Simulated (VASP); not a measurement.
# Bi2Te3 (R-3m) in VASP: vibrations by perturbation theory with LDA

Aim: the vibrations by perturbation theory of Bi2Te3 with LDA.

Everything below comes from runs of VASP 6.6.1. Logs are shortened: lines on timing, memory, paths and dates and some standing lists are left out, and cuts for length are marked.

### Step 1. The cell of the first run

The structure is trigonal, space group R-3m (No. 166). Conventional cell: a = 4.353 Å, b = 4.353 Å, c = 29.872 Å, α = 90.00°, β = 90.00°, γ = 120.00°. Bi (site symmetry 3m) has 6 Te at 3.04 to 3.21 Å within 4.0 Å. Te (site symmetry -3m) has 6 Bi at 3.21 Å and 12 Te at 4.35 to 4.48 Å within 4.5 Å. Te (site symmetry 3m) has 3 Bi at 3.04 Å and 3 Te at 3.57 Å within 4.0 Å.

### Step 2. Vibrations by perturbation theory, LDA

INCAR reads:

```
PREC = Accurate
ENCUT = 520
EDIFF = 1E-8
ISMEAR = 0
SIGMA = 0.05
LREAL = F
LASPH = T
NELM = 60
ALGO = Normal
ISIF = 2
LWAVE = F
LCHARG = F
NBANDS = 32
IBRION = 8
NSW = 1
KPAR = 4
```

KPOINTS reads:

```
Automatic mesh
0
Gamma
  9 9 9
```

POSCAR reads:

```
Bi2Te3
1.0
    2.1766521583      1.2566907095      9.9574389176
   -2.1766521583      1.2566907095      9.9574389176
    0.0000000000     -2.5133814191      9.9574389176
Bi Te
2 3
Direct
    0.4002543414      0.4002543414      0.4002543414
    0.5997456586      0.5997456586      0.5997456586
    0.0000000000      0.0000000000      0.0000000000
    0.2089912512      0.2089912512      0.2089912512
    0.7910087488      0.7910087488      0.7910087488
```

Potentials or basis: VASP PAW LDA potentials, release 64 (Bi_d, Te).

Started as:

```console
$ cat potpaw_LDA.64/Bi_d/POTCAR potpaw_LDA.64/Te/POTCAR > POTCAR
$ mpirun -np 4 vasp_std > vasp.out
```

OUTCAR:

```text
PREC = Accurate
   ENCUT = 520
   EDIFF = 1E-8
   ISMEAR = 0
   LREAL = F
   LASPH = T
   NELM = 60
   ISIF = 2
   IBRION = 8
   NSW = 1

 ion  position               nearest neighbor table
   1  0.400  0.400  0.400-   5 3.04   5 3.04   5 3.04   3 3.21   3 3.21   3 3.21
   2  0.600  0.600  0.600-   4 3.04   4 3.04   4 3.04   3 3.21   3 3.21   3 3.21
   3  0.000  0.000  0.000-   2 3.21   1 3.21   2 3.21   2 3.21   1 3.21   1 3.21
   4  0.209  0.209  0.209-   2 3.04   2 3.04   2 3.04   5 3.57   5 3.57   5 3.57
   5  0.791  0.791  0.791-   1 3.04   1 3.04   1 3.04   4 3.57   4 3.57   4 3.57

  LATTYP: Found a trigonal (rhomboedric) cell.
 ALAT       =    10.2697456617
 COS(alpha) =     0.9101560819

  Lattice vectors:

 A1 = (   2.1766521583,   1.2566907095,   9.9574389176)
 A2 = (  -2.1766521583,   1.2566907095,   9.9574389176)
 A3 = (   0.0000000000,  -2.5133814191,   9.9574389176)

Analysis of symmetry for initial positions (statically):
=====================================================================
 Subroutine PRICEL returns:
 Original cell was already a primitive cell.

 Routine SETGRP: Setting up the symmetry group for a
 trigonal (rhombohedral) supercell.

 Subroutine GETGRP returns: Found 12 space group operations
 (whereof 12 operations were pure point group operations)
 out of a pool of 12 trial point group operations.

The static configuration has the point symmetry D_3d.

Analysis of symmetry for dynamics (positions and initial velocities):
=====================================================================
[... 1063 lines left out ...]
  ---------------------------------------------------
  free energy    TOTEN  =        -0.06443196 eV

  energy without entropy =       -0.06443193

------------------------ aborting loop because EDIFF is reached ----------------------------------------

 INTERNAL STRAIN TENSOR  FOR ION    4  DIRECTION 3   (eV/Angst):
 -----------------------------------------------------------------------------
     5.23553  0.00000 -0.00000
     0.00000  5.23553 -0.00000
    -0.00000 -0.00000  8.34075

 INTERNAL STRAIN TENSOR FOR ION    5 for displacements in x,y,z  (eV/Angst):
          X           Y           Z          XY          YZ          ZX
  --------------------------------------------------------------------------------
  x     0.00000     0.00000     0.00000     3.45778     0.00000    -6.70202
  y     3.45778    -3.45778     0.00000     0.00000    -6.76476     0.00000
  z    -5.23553    -5.23553    -8.34075     0.00000     0.00000     0.00000

 SECOND DERIVATIVES (NOT SYMMETRIZED)
 ------------------------------------
               1X          1Y          1Z          2X          2Y          2Z          3X          3Y          3Z          4X          4Y          4Z          5X          5Y          5Z
  1X    -2.902555    0.000000   -0.000000    0.816779    0.000000    0.000000    0.330341   -0.000000    0.000000   -0.595552    0.000000    0.000000    2.350987    0.000000    0.000000
  1Y     0.000000   -2.902555    0.000000    0.000000    0.816779   -0.000000   -0.000000    0.330341   -0.000000    0.000000   -0.595552    0.000000    0.000000    2.350987   -0.000000
  1Z     0.000000    0.000000   -7.226141    0.000000   -0.000000    1.464105    0.000000   -0.000000    1.380800    0.000000    0.000000   -0.143784    0.000000   -0.000000    4.525021
  2X     0.816779    0.000000    0.000000   -2.902555    0.000000   -0.000000    0.330341   -0.000000    0.000000    2.350987    0.000000    0.000000   -0.595552    0.000000    0.000000
  2Y     0.000000    0.816779   -0.000000    0.000000   -2.902555    0.000000   -0.000000    0.330341   -0.000000    0.000000    2.350987   -0.000000    0.000000   -0.595552    0.000000
  2Z     0.000000   -0.000000    1.464105    0.000000    0.000000   -7.226141    0.000000   -0.000000    1.380800    0.000000   -0.000000    4.525021    0.000000    0.000000   -0.143784
  3X     0.329872    0.000000    0.000000    0.329872    0.000000    0.000000   -3.027383    0.000000    0.000000    1.183820    0.000000    0.000000    1.183820    0.000000    0.000000
  3Y     0.000000    0.329872   -0.000000    0.000000    0.329872   -0.000000    0.000000   -3.027383    0.000000    0.000000    1.183820   -0.000000    0.000000    1.183820   -0.000000
  3Z     0.000000   -0.000000    1.376851    0.000000   -0.000000    1.376851    0.000000    0.000000   -4.361551    0.000000   -0.000000    0.803925    0.000000   -0.000000    0.803925
  4X    -0.596037   -0.000000    0.000000    2.353211    0.000000    0.000000    1.184433   -0.000000   -0.000000   -3.762435    0.000000    0.000000    0.820827    0.000000    0.000000
  4Y     0.000000   -0.596037    0.000000    0.000000    2.353211   -0.000000    0.000000    1.184433   -0.000000    0.000000   -3.762435    0.000000    0.000000    0.820827   -0.000000
  4Z     0.000000    0.000000   -0.150394    0.000000   -0.000000    4.521432    0.000000   -0.000000    0.805035    0.000000    0.000000   -5.569662    0.000000   -0.000000    0.393589
  5X     2.353211    0.000000    0.000000   -0.596037   -0.000000    0.000000    1.184433   -0.000000   -0.000000    0.820827    0.000000    0.000000   -3.762435    0.000000    0.000000
  5Y     0.000000    2.353211   -0.000000    0.000000   -0.596037    0.000000    0.000000    1.184433   -0.000000    0.000000    0.820827   -0.000000    0.000000   -3.762435    0.000000
  5Z     0.000000   -0.000000    4.521432    0.000000    0.000000   -0.150394    0.000000   -0.000000    0.805035    0.000000   -0.000000    0.393589    0.000000    0.000000   -5.569662

 Eigenvectors and eigenvalues of the dynamical matrix
 ----------------------------------------------------

   1 f  =    4.220264 THz    26.516699 2PiTHz  140.772847 cm-1    17.453601 meV
             X         Y         Z           dx          dy          dz
      0.000000 -0.000000 11.956524     0.000000    0.000000   -0.477056
      0.000000 -0.000000 17.915792    -0.000000   -0.000000    0.477056
      0.000000  0.000000  0.000000     0.000000   -0.000000   -0.000000
      0.000000 -0.000000  6.243053     0.000000    0.000000   -0.521936
      0.000000 -0.000000 23.629264    -0.000000   -0.000000    0.521936
[... 105 lines left out ...]
  15 f/i=    0.002353 THz     0.014786 2PiTHz    0.078494 cm-1     0.009732 meV
             X         Y         Z           dx          dy          dz
      0.000000 -0.000000 11.956524    -0.000000    0.000000    0.510549
      0.000000 -0.000000 17.915792    -0.000000    0.000000    0.510549
      0.000000  0.000000  0.000000    -0.000000    0.000000    0.399570
      0.000000 -0.000000  6.243053    -0.000000    0.000000    0.399390
      0.000000 -0.000000 23.629264    -0.000000    0.000000    0.399390

--------------------------------------------------------------------------------------------------------

 ELASTIC MODULI CONTR FROM IONIC RELAXATION (kBar)
 Direction    XX          YY          ZZ          XY          YZ          ZX
 --------------------------------------------------------------------------------
 XX        -156.2946    -41.4354   -167.4488     -0.0000    113.2487      0.0000
 YY         -41.4354   -156.2946   -167.4488      0.0000   -113.2487     -0.0000
 ZZ        -167.4488   -167.4488   -293.9329     -0.0000      0.0000      0.0000
 XY          -0.0000      0.0000     -0.0000    -57.4296      0.0000    111.9181
 YZ         113.2487   -113.2487      0.0000      0.0000   -223.4349     -0.0000
 ZX           0.0000     -0.0000      0.0000    111.9181     -0.0000   -218.1565
 --------------------------------------------------------------------------------
```

OSZICAR:

```text
N       E                     dE             d eps       ncg     rms          rms(c)
DAV:   1     0.439331824012E+03    0.43933E+03   -0.21683E+04  5440   0.146E+03
DAV:   2     0.255025028577E+02   -0.41383E+03   -0.39724E+03  5680   0.383E+02
DAV:   3    -0.198624991895E+02   -0.45365E+02   -0.43287E+02  7056   0.138E+02
DAV:   4    -0.217856990126E+02   -0.19232E+01   -0.19159E+01  6112   0.303E+01
[... 108 lines left out ...]
RMM:   9    -0.644319935842E-01    0.20399E-06   -0.50904E-07  9602   0.396E-04    0.103E-04
RMM:  10    -0.644319519884E-01    0.41596E-07   -0.42555E-07 11443   0.161E-04    0.495E-05
RMM:  11    -0.644319801695E-01   -0.28181E-07   -0.90970E-08 10070   0.659E-05    0.114E-05
RMM:  12    -0.644319673567E-01    0.12813E-07   -0.10809E-07  9812   0.276E-05    0.325E-06
RMM:  13    -0.644319643592E-01    0.29975E-08   -0.17976E-08 11238   0.128E-05    0.126E-06
 Linear response finished
```

stdout:

```text
POSCAR found type information on POSCAR BiTe
 POSCAR found :  2 types and       5 ions
 scaLAPACK will be used
 LDA part: xc-table for (Slater(with rela. corr.)+CA(PZ))
 , standard interpolation
 POSCAR, INCAR and KPOINTS ok, starting setup
 FFT: planning ... GRIDC
 FFT: planning ... GRID_SOFT
 FFT: planning ... GRID
 WAVECAR not read
 entering main loop
 Linear response reoptimize wavefunctions to high precision
 Linear response DOF=           6
 Linear response progress:
 first order change of Fermi-energy  -0.58159E-05
 force on displaced ion       1 direction 1 :  -2.903  -0.000   0.000
 Linear response progress:
 first order change of Fermi-energy   0.16206E+00
 force on displaced ion       1 direction 3 :   0.000   0.000  -7.226
 Linear response progress:
 first order change of Fermi-energy  -0.24537E-04
 force on displaced ion       3 direction 1 :  -3.027   0.000   0.000
 Linear response progress:
 first order change of Fermi-energy  -0.55287E-04
 force on displaced ion       3 direction 3 :   0.000   0.000  -4.362
 Linear response progress:
 first order change of Fermi-energy  -0.30069E-04
 force on displaced ion       4 direction 1 :  -3.762   0.001  -0.000
 Linear response progress:
 first order change of Fermi-energy  -0.29599E+00
 force on displaced ion       4 direction 3 :   0.000   0.000  -5.570
 Linear response finished
```

Wall time 2 h (4 MPI ranks of Intel Xeon 6975P-C (Granite Rapids), shared host); peak memory 4 GiB.

Results:

| Property | Result |
| --- | --- |
| Highest phonon frequency at Γ, LO-TO splitting left out | 141 cm⁻¹ |

Phonon frequencies in cm⁻¹ (negative: imaginary):
```tsv
q point	frequencies
(0.000, 0.000, 0.000)	0 0 0 43 43 65 72 72 101 101 105 113 113 129 141
```

Caveat: spin-orbit coupling is left out, which moves the levels of the heavy elements.
